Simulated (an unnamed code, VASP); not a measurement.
# Mn2FeSe3: VASP beside the unnamed code

```xyz
6
Lattice="3.5257 0.0000 0.0000 -1.7629 3.0534 0.0000 0.0000 0.0000 8.5645" Properties=species:S:1:pos:R:3 pbc="T T T"
Se    0.0000    0.0000    4.2823
Se    1.7629    1.0178    7.1891
Se    0.0000    2.0356    1.3754
Fe    0.0000    0.0000    0.0000
Mn    1.7629    1.0178    2.8538
Mn    0.0000    2.0356    5.7107
```

Alike in both runs: task single point; functional PBE; k mesh 9 × 9 × 3; occupations fermi-dirac, width 0.05 eV; no spin polarisation.

|  | VASP | unnamed code |
| --- | --- | --- |
| version | VASP 6.6.1 | unnamed code |
| potentials or method | VASP PAW PBE potentials, release 64 (Se, Fe, Mn_pv) | unnamed-code PAW |
| plane-wave cutoff (eV) | 520 | 420 |
| valence electrons in the cell | 52 | 94 |

```csv
,VASP,unnamed code,unnamed code less VASP
gap on the k mesh at the Fermi level (eV),none,none,-
pressure (GPa),-1.4,-1.6,-0.21
"traceless stress, the component that is largest in VASP (GPa)",0.33,0.33,+0.005
rms of the force components (eV/Å),0.066,0.069,+0.0031
```

Atom by atom the forces differ by 0.007 eV/Å (rms over components). A gap of «none» marks a metal or a gap that the smearing closes. VASP's potentials hold 52 valence electrons a cell and the unnamed code's 94, so a difference there can come from the potentials and not from the codes.

Time and hardware:

|  | VASP | unnamed code |
| --- | --- | --- |
| wall time | not given | 6.9 s |
| run on | 1 core | 2 threads |
| processor | AMD EPYC 9R14 (Zen 4) | Arm Neoverse V1 |
| launch command | `mpirun -np 1 vasp_std > vasp.out` | `dft run input.yaml --threads 2 --pin off --max-ram 5632MiB --backend cpu --events-out ev --progress --plain --runs-dir out` |

Each time is that of a single run on a shared host, so it is rough. A run may also have computed things that aren't shown. The unnamed code was a development build. These times show the scale of the cost.
